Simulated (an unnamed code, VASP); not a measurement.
**Two plane-wave programs on Ta3N**

File INCAR:

```
PREC = Accurate
ENCUT = 600
EDIFF = 1E-7
ISMEAR = 0
SIGMA = 0.1
LREAL = F
LASPH = T
NELM = 60
ALGO = Normal
ISIF = 3
LWAVE = F
LCHARG = F
GGA = PS
IBRION = 2
NSW = 100
EDIFFG = -0.005
LUSENCCL = F
```

KPOINTS

```
regular mesh
0
Gamma
  18 18 6
```

POSCAR

```
Ta3N
1.0
    3.0322239879      0.0000000000      0.0000000000
   -1.5161119940      2.6259830035      0.0000000000
    0.0000000000      0.0000000000      7.5241370000
Ta N
3 1
Direct
    0.0000000000      0.0000000000      0.5000000000
    0.3333333300      0.6666666700      0.1739300000
    0.6666666700      0.3333333300      0.8260700000
    0.0000000000      0.0000000000      0.0000000000
```

Input for the unnamed code:

```yaml
crystal:
  lattice:
    - [3.0322239879, 0.0, 0.0]
    - [-1.516111994, 2.6259830035, 0.0]
    - [0.0, 0.0, 7.524137]
  atoms:
    - { symbol: Ta, position: [0.0, 0.0, 0.5] }
    - { symbol: Ta, position: [0.33333333, 0.66666667, 0.17393] }
    - { symbol: Ta, position: [0.66666667, 0.33333333, 0.82607] }
    - { symbol: "N", position: [0.0, 0.0, 0.0] }
basis:
  ecutwfc: 420
kpoints:
  mp_grid: { grid: [18, 18, 6] }
hamiltonian:
  xc: pbesol
scf:
  occupations: { method: gaussian, width: 0.1 }
output:
  forces: true
  stress: true
  eigenvalues: true
relax:
  adjacent_minimum: "off"
  f_tol: 0.005
  max_steps: 80
  cell: { stress_tol: 0.05 }
```

Alike in both runs: task relaxation of cell and atoms; functional PBEsol; k mesh 18 × 18 × 6; occupations gaussian, width 0.1 eV; no spin polarisation.

```csv
,VASP,unnamed code
version,VASP 6.6.1,unnamed code
potentials or method,"VASP PAW PBE potentials, release 64 (Ta_pv, N)","scalar-relativistic, plane waves, PAW"
plane-wave cutoff (eV),600,420
valence electrons in the cell,38,44
```

|  | VASP | unnamed code | unnamed code less VASP |
| --- | --- | --- | --- |
| gap on the k mesh at the Fermi level, each at its own relaxed structure (eV) | none | none | - |
| relaxed volume (Å³/atom) | 14.53 | 14.52 | -0.013 |
| relaxed length of the cell vector where the two differ most in proportion (Å) | 7.461 | 7.450 | -0.0115 |

VASP's potentials were made for PBE, not for PBEsol. A gap of «none» marks a metal or a gap that the smearing closes. VASP's potentials hold 38 valence electrons a cell and the unnamed code's 44, so a difference there can come from the potentials and not from the codes.

Neither program's run includes spin-orbit coupling.

Cost of the runs:

|  | unnamed code | VASP |
| --- | --- | --- |
| wall time | 134 s | not given |
| run on | 1 thread | 1 MPI rank |
| processor | Arm Neoverse V2 | AMD EPYC 7R13 (Zen 3) |
| GPUs | none | 1 NVIDIA H100 GPU |
| launch command | `dft run input.yaml --threads 1 --pin off --max-ram 2560MiB --backend cpu --events-out ev --progress --plain --runs-dir out` | `mpirun -np 1 vasp_std > vasp.out` |

Each time is that of a single run on a host shared with other jobs, which can slow it. The unnamed code's time covers its whole relaxation, of 9 steps. The unnamed code was a development build. These times show the scale of the cost.
